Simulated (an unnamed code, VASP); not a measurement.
## Two plane-wave programs on MnS

```
CELL_PARAMETERS angstrom
0.00000 2.47346 2.47346
2.47346 0.00000 2.47346
2.47346 2.47346 0.00000
ATOMIC_POSITIONS crystal
Mn 0.00000 0.00000 0.00000
S 0.75000 0.75000 0.75000
```

Alike in both runs: task relaxation of cell and atoms; functional PBEsol; k mesh 9 × 9 × 9; occupations fermi-dirac, width 0.05 eV; collinear spin; Hubbard terms Mn d U = 6.0 eV.

|  | VASP | unnamed code |
| --- | --- | --- |
| version | VASP 6.6.1 | unnamed code |
| potentials or method | VASP PAW PBE potentials, release 64 (Mn_pv, S) | unnamed-code PAW |
| plane-wave cutoff (eV) | 600 | 420 |
| valence electrons in the cell | 19 | 21 |

|  | VASP | unnamed code | unnamed code less VASP |
| --- | --- | --- | --- |
| gap on the k mesh at the Fermi level, each at its own relaxed structure (eV) | 1.35 | 1.21 | -0.134 |
| net moment per atom (μB) | 2.50 | 2.50 | 0.000 |
| size of the moment on the site where the two differ most (μB) | 4.66 | 4.45 | -0.210 |
| relaxed volume (Å³/atom) | 23.17 | 23.24 | +0.064 |
| relaxed length of the cell vector where the two differ most in proportion (Å) | 4.032 | 4.036 | +0.0037 |

VASP's potentials were made for PBE, not for PBEsol. Site moments also hang on the region over which each program counts them. The programs project onto different local orbitals, so the same U acts differently, and such runs can settle in different states. VASP's potentials hold 19 valence electrons a cell and the unnamed code's 21, so a difference there can come from the potentials and not from the codes.

Noted on VASP's run: the volume moved by over 15 %. Noted on the unnamed code's run: the magnetic or orbital state may not be the lowest; the volume moved by over 15 %; odd divisions of the mesh miss points on the zone boundary, where band edges often lie, so the gap on the mesh can be too wide; the plane-wave basis is chosen anew once the cell has moved, so the energies of steps on either side of that aren't comparable.

Cost of the runs:

- unnamed code: 33 s of wall time on 2 threads of an Arm Neoverse V1, started by `dft run input.yaml --threads 2 --pin off --max-ram 5632MiB --backend cpu --events-out ev --progress --plain --runs-dir out`.

Each time is that of a single run on a shared host, so it is rough. The unnamed code's time covers its whole relaxation, of 11 steps. The unnamed code was a development build. These times show the scale of the cost.
